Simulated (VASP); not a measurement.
The system is LaIn.

```
La In
1.0
     3.95408    0.00000    0.00000
     0.00000    3.95408    0.00000
     0.00000    0.00000    3.95408
La In
1 1
Cartesian
  1.9770 1.9770 1.9770
  0.0000 0.0000 0.0000
```

```yaml
Program: VASP 6.6.1
Task: relaxation of volume and atoms at fixed shape
Functional: LDA
Potentials_or_basis: VASP PAW LDA potentials, release 64 (La, In_d)
Cutoff: 500 eV
k_mesh: 5 × 5 × 5
Occupations: fermi-dirac, width 0.05 eV
Spin: no spin polarisation
```

At the start: pressure -3.7 GPa; volume 30.91 Å³/atom.

Q: How do energy, volume and symmetry change on relaxing?

A: Over 3 steps the energy falls by 27.2 meV/atom and the volume is 28.69 Å³/atom (-7.2 %); space group Pm-3m (No. 221, to 0.1 Å) before and after.

The path:
| step | energy change (eV) | largest force (eV/Å) | pressure (GPa) | volume (Å³) |
| --- | --- | --- | --- | --- |
| 1 | 0.0000 | 0.0000 | -3.67 | 61.82 |
| 2 | -0.0450 | 0.0000 | 1.82 | 55.70 |
| 3 | -0.0543 | 0.0000 | -0.01 | 57.37 |

Final structure:
```cif
data_structure
_symmetry_space_group_name_H-M 'P 1'
_symmetry_Int_Tables_number 1
_cell_length_a 3.8569
_cell_length_b 3.8569
_cell_length_c 3.8569
_cell_angle_alpha 90.000
_cell_angle_beta 90.000
_cell_angle_gamma 90.000
_cell_volume 57.37
loop_
_atom_site_label
_atom_site_type_symbol
_atom_site_fract_x
_atom_site_fract_y
_atom_site_fract_z
_atom_site_occupancy
La1 La 0.50000 0.50000 0.50000 1
In1 In 0.00000 0.00000 0.00000 1
```

Cost: the LDA cell relaxation behind this (2 atoms in its input) took 25 s of wall time on one MPI rank of Intel Xeon 8481C. The command was `mpirun -np 1 vasp_std > vasp.out`. The host was shared, so the time is rough.
